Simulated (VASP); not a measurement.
# GaN in VASP: further runs

GaN is run at these levels: LDA; tasks: single point.

All numbers are computed with VASP 6.6.1; they aren't measurements. Logs are shortened: lines on timing, memory, paths and dates and some standing lists are left out, and cuts for length are marked.

### Step 1. The cell of the first run

The cell holds a slab with vacuum, 2 atoms: a = 3.282 Å, b = 3.282 Å, c = 28.000 Å, α = 90.00°, β = 90.00°, γ = 120.00°.

### Step 2. Single point, LDA

The input, INCAR:

```
ALGO = Normal ; DIPOL = 0.5 0.5 0.500
EDIFF = 1E-6 ; ENCUT = 520
GGA = CA ; GGA_COMPAT = F
IDIPOL = 3 ; ISIF = 2
ISMEAR = 0 ; LASPH = T
LCHARG = T ; LDIPOL = T
LELF = T ; LREAL = F
LVACPOTAV = T ; LVHAR = T
LWAVE = F ; NBANDS = 16
NELM = 120 ; NELMDL = -8
PREC = Accurate ; SIGMA = 0.02
```

The input, KPOINTS:

```
k-points
0
Gamma
  12 12 1
```

The input, POSCAR:

```
GaN
1.0
    3.2820000000      0.0000000000      0.0000000000
   -1.6410000000      2.8422953752      0.0000000000
    0.0000000000      0.0000000000     28.0000000000
Ga N
1 1
Direct
    0.3333333333      0.6666666667      0.5101964286
    0.6666666667      0.3333333333      0.4898035714
```

Potentials or basis: VASP PAW LDA potentials, release 64 (Ga_d, N).

Run with:

```sh
cat potpaw_LDA.64/Ga_d/POTCAR potpaw_LDA.64/N/POTCAR > POTCAR
mpirun -np 1 vasp_std > vasp.out
```

OUTCAR:

```text
EDIFF = 1E-6
   ENCUT = 520
   GGA = CA
   ISIF = 2
   ISMEAR = 0
   LASPH = T
   LREAL = F
   NELM = 120
   NELMDL = -8
   PREC = Accurate

 ion  position               nearest neighbor table
   1  0.333  0.667  0.510-   2 1.98   2 1.98   2 1.98
   2  0.667  0.333  0.490-   1 1.98   1 1.98   1 1.98

  LATTYP: Found a hexagonal cell.
 ALAT       =     3.2820000000
 C/A-ratio  =     8.5313833029

  Lattice vectors:

 A1 = (   3.2820000000,   0.0000000000,   0.0000000000)
 A2 = (  -1.6410000000,   2.8422953752,   0.0000000000)
 A3 = (   0.0000000000,   0.0000000000,  28.0000000000)

Analysis of symmetry for initial positions (statically):
=====================================================================
 Subroutine PRICEL returns:
 Original cell was already a primitive cell.

 Routine SETGRP: Setting up the symmetry group for a
 hexagonal supercell.

 Subroutine GETGRP returns: Found  6 space group operations
 (whereof  6 operations were pure point group operations)
 out of a pool of 24 trial point group operations.

The static configuration has the point symmetry C_3v.

Analysis of symmetry for dynamics (positions and initial velocities):
=====================================================================
 Subroutine PRICEL returns:
 Original cell was already a primitive cell.

 Routine SETGRP: Setting up the symmetry group for a
 hexagonal supercell.

 Subroutine GETGRP returns: Found  6 space group operations
 (whereof  6 operations were pure point group operations)
 out of a pool of 24 trial point group operations.

The dynamic configuration has the point symmetry C_3v.

 Subroutine INISYM returns: Found  6 space group operations
 (whereof  6 operations are pure point group operations),
 and found     1 'primitive' translations

----------------------------------------------------------------------------------------

                                     Primitive cell

  volume of cell :     261.1956

  direct lattice vectors                    reciprocal lattice vectors
     3.282000000  0.000000000  0.000000000     0.304692261  0.175914159  0.000000000
    -1.641000000  2.842295375  0.000000000     0.000000000  0.351828318  0.000000000
     0.000000000  0.000000000 28.000000000     0.000000000  0.000000000  0.035714286

  length of vectors
     3.282000000  3.282000000 28.000000000     0.351828318  0.351828318  0.035714286

  position of ions in fractional coordinates (direct lattice)
     0.333333333  0.666666667  0.510196429
     0.666666667  0.333333333  0.489803571

  ion indices of the primitive-cell ions
   primitive index   ion index
                 1           1
                 2           2

----------------------------------------------------------------------------------------

 KPOINTS: k-points

Automatic generation of k-mesh.
 Grid dimensions read from file:
 generate k-points for:   12   12    1

 Generating k-lattice:

  Cartesian coordinates                     Fractional coordinates (reciprocal lattice)
     0.025391022  0.014659513  0.000000000     0.083333333 -0.000000000  0.000000000
     0.000000000  0.029319026  0.000000000     0.000000000  0.083333333  0.000000000
     0.000000000  0.000000000  0.035714286     0.000000000  0.000000000  1.000000000

  Length of vectors
     0.029319026  0.029319026  0.035714286

  Shift w.r.t. Gamma in fractional coordinates (k-lattice)
     0.000000000  0.000000000  0.000000000

 Subroutine IBZKPT returns following result:
 ===========================================

 Found     19 irreducible k-points:

 Following reciprocal coordinates:
            Coordinates               Weight
  0.000000  0.000000  0.000000      1.000000
  0.083333  0.000000  0.000000      6.000000
  0.166667  0.000000  0.000000      6.000000
  0.250000 -0.000000  0.000000      6.000000
  0.333333  0.000000  0.000000      6.000000
  0.416667  0.000000  0.000000      6.000000
[... 11 lines left out ...]
  0.333333  0.250000  0.000000     12.000000
  0.333333  0.333333  0.000000      2.000000
   k-points           NKPTS =     19   k-points in BZ     NKDIM =     19   number of bands    NBANDS=     16
   number of dos      NEDOS =    301   number of ions     NIONS =      2
   total plane-waves  NPLWV = 120960
   dimension x,y,z NGX =    24 NGY =   24 NGZ =  210
   dimension x,y,z NGXF=    48 NGYF=   48 NGZF=  420
   ions per type =               1   1
   NGX,Y,Z   is equivalent  to a cutoff of  12.16, 12.16, 12.47 a.u.
   NGXF,Y,Z  is equivalent  to a cutoff of  24.31, 24.31, 24.94 a.u.
 SYSTEM =  unknown system
   PREC   = accura    normal or accurate (medium, high low for compatibility)
   ISTART =      0    job   : 0-new  1-cont  2-samecut
   ICHARG =      2    charge: 1-file 2-atom 10-const
   ISPIN  =      1    spin polarized calculation?
   LNONCOLLINEAR =      F non collinear calculations
   LSORBIT =      F    spin-orbit coupling
   LASPH  =      T    aspherical Exc in radial PAW
   ENCUT  =  520.0 eV  38.22 Ry    6.18 a.u.   6.10  6.10 52.06*2*pi/ulx,y,z
   NELM   =    120;   NELMIN=  2; NELMDL= -8     # of ELM steps
   EDIFF  = 0.1E-05   stopping-criterion for ELM
   LREAL  =      F    real-space projection
   EDIFFG = 0.1E-04   stopping-criterion for IOM
   NSW    =      0    number of steps for IOM
   IBRION =     -1    ionic relax: 0-MD 1-quasi-New 2-CG
   NFREE  =      0    steps in history (QN), initial steepest desc. (CG)
   ISIF   =      2    stress and relaxation
   ISYM   =      2    0-nonsym 1-usesym 2-fastsym
   POTIM  = 0.5000    time-step for ionic-motion
   TEBEG  =    0.0;   TEEND  =   0.0 temperature during run
   PSTRESS=    0.0 pullay stress
   NELECT =      18.0000    total number of electrons
   NUPDOWN=      -1.0000    fix difference up-down
   EMIN   =  10.00;   EMAX   =-10.00  energy-range for DOS
   EFERMI =   0.00;   METHOD = LEGACY
   ISMEAR =     0;   SIGMA  =   0.02  broadening in eV -4-tet -1-fermi 0-gaus
   EFERMI_NEDOS =   21; number of points for ismear=-14 and -15
   IALGO  =     38    algorithm
   IMIX   =      4    mixing-type and parameters
     AMIX     =   0.40;   BMIX     =  1.00
     AMIX_MAG =   1.60;   BMIX_MAG =  1.00
  volume/ion in A,a.u.               =     130.60       881.32
  Fermi-wavevector in a.u.,A,eV,Ry     =   0.671187  1.268360  6.129321  0.450492
  Thomas-Fermi vector in A             =   1.746931
   LORBIT       =      0    0 simple, 1 ext, 2 COOP (PROOUT), +10 PAW based schemes
   GGA     = CA    functional components
   LHFCALC =     F    Hartree Fock is set to
   AEXX    =    0.0000 exact exchange contribution
   IVDW    =     0    specifies the selected vdW correction
   LEPSILON=     F    determine dielectric tensor
   LRPA    =     F    only Hartree local field effects (RPA)
 non-spin polarized calculation
 Gauss-broadening in eV      SIGMA  =   0.02
  energy-cutoff  :      520.00
  volume of cell :      261.20
 maximum number of plane-waves:      7086
   NGX = 13   NGY = 13   NGZ =105

 number of electron      18.0000004 magnetization

 dipolmoment           0.000000      0.000000     -0.139436 electrons x Angstroem

 Free energy of the ion-electron system (eV)
  ---------------------------------------------------
  ext. energy  EPLUGINS =         0.00000000
  ---------------------------------------------------
  free energy    TOTEN  =       -11.99206446 eV

  energy without entropy =      -11.99206446  energy(sigma->0) =      -11.99206446

 E-fermi :  -4.8918     XC(G=0):  -1.6680

 val. band max:       -4.9974396408   @ k =   0.0000   0.0000   0.0000
 cond. band min:      -3.4735703894   @ k =   0.0000   0.0000   0.0000
 fundamental gap:      1.5238692514
 Fermi energy:        -4.8918194877

 k-point     1 :       0.0000    0.0000    0.0000
  band No.  band energies     occupation
      1     -19.3425      2.00000
      2     -18.4371      2.00000
      3     -18.4371      2.00000
      4     -18.3031      2.00000
      5     -18.3031      2.00000
      6     -17.6640      2.00000
[... 8 lines left out ...]
     15       2.0826      0.00000
     16       2.3658      0.00000

 k-point     2 :       0.0833    0.0000    0.0000
  band No.  band energies     occupation
      1     -19.3185      2.00000
      2     -18.4455      2.00000
      3     -18.4308      2.00000
      4     -18.3072      2.00000
      5     -18.2992      2.00000
      6     -17.6008      2.00000
[... 8 lines left out ...]
     15       2.1977      0.00000
     16       2.4818      0.00000

 k-point     3 :       0.1667    0.0000    0.0000
  band No.  band energies     occupation
      1     -19.2635      2.00000
      2     -18.4596      2.00000
      3     -18.4166      2.00000
      4     -18.3180      2.00000
      5     -18.2850      2.00000
      6     -17.4117      2.00000
[... 8 lines left out ...]
     15       2.5184      0.00000
     16       2.8174      0.00000

 k-point     4 :       0.2500   -0.0000    0.0000
  band No.  band energies     occupation
      1     -19.2130      2.00000
      2     -18.4634      2.00000
      3     -18.4046      2.00000
      4     -18.3312      2.00000
      5     -18.2576      2.00000
      6     -17.1017      2.00000
[... 8 lines left out ...]
     15       2.9230      0.00000
     16       3.2180      0.00000
[... 229 lines left out ...]
 k-point    17 :       0.2500    0.2500    0.0000
  band No.  band energies     occupation
      1     -19.1593      2.00000
      2     -18.4418      2.00000
      3     -18.4160      2.00000
      4     -18.3428      2.00000
      5     -18.2187      2.00000
      6     -16.1941      2.00000
[... 8 lines left out ...]
     15       4.0804      0.00000
     16       4.6944      0.00000

 k-point    18 :       0.3333    0.2500    0.0000
  band No.  band energies     occupation
      1     -19.1537      2.00000
      2     -18.4310      2.00000
      3     -18.4221      2.00000
      4     -18.3440      2.00000
      5     -18.2178      2.00000
      6     -15.9668      2.00000
[... 8 lines left out ...]
     15       4.7738      0.00000
     16       5.5523      0.00000

 k-point    19 :       0.3333    0.3333    0.0000
  band No.  band energies     occupation
      1     -19.1491      2.00000
      2     -18.4265      2.00000
      3     -18.4245      2.00000
      4     -18.3450      2.00000
      5     -18.2226      2.00000
      6     -15.8796      2.00000
[... 8 lines left out ...]
     15       5.5466      0.00000
     16       5.8220      0.00000

------------------------ aborting loop because EDIFF is reached ----------------------------------------

  FORCE on cell =-STRESS in cart. coord.  units (eV):
  Direction    XX          YY          ZZ          XY          YZ          ZX
  --------------------------------------------------------------------------------------
  -------------------------------------------------------------------------------------
  Total       -4.1018478     -4.1018478     -1.6902858      0.0000000     -0.0000000      0.0000000
  in kB      -25.1607920    -25.1607920    -10.3682366      0.0000000     -0.0000000      0.0000000
  external PRESSURE =     -20.2299402 kB  Pullay stress =       0.0000000 kB

 VOLUME and BASIS-vectors are now :
 -----------------------------------------------------------------------------
  energy-cutoff  :      520.00
  volume of cell :      261.20
      direct lattice vectors                 reciprocal lattice vectors
     3.282000000  0.000000000  0.000000000     0.304692261  0.175914159  0.000000000
    -1.641000000  2.842295375  0.000000000     0.000000000  0.351828318  0.000000000
     0.000000000  0.000000000 28.000000000     0.000000000  0.000000000  0.035714286

 POSITION                                       TOTAL-FORCE (eV/Angst)
 -----------------------------------------------------------------------------------
     -0.00000      1.89486     14.28550         0.000000      0.000000     -2.944251
      1.64100      0.94743     13.71450        -0.000000      0.000000      2.944251
 -----------------------------------------------------------------------------------
    total drift:                                0.000000     -0.000000     -0.001412

  FREE ENERGIE OF THE ION-ELECTRON SYSTEM (eV)
  ---------------------------------------------------
  free  energy   TOTEN  =       -11.9920644586 eV

  energy  without entropy=      -11.9920644586  energy(sigma->0) =      -11.99206446

 vacuum level on the upper side and lower side of the slab        -0.417         2.288
```

It took 100 s on 1 thread of Intel Xeon 8481C, shared host; peak memory 0.3 GiB.

Results:

```yaml
Free_energy: -11.9921 eV
Largest_force: 2.944 eV/Å
Band_gap_on_the_k_mesh: 1.52 eV
```

Forces in eV/Å, atoms in the order of the input:
```
Ga   0.000  0.000 -2.944
N    0.000  0.000  2.944
```

[end of part 1 of 2]
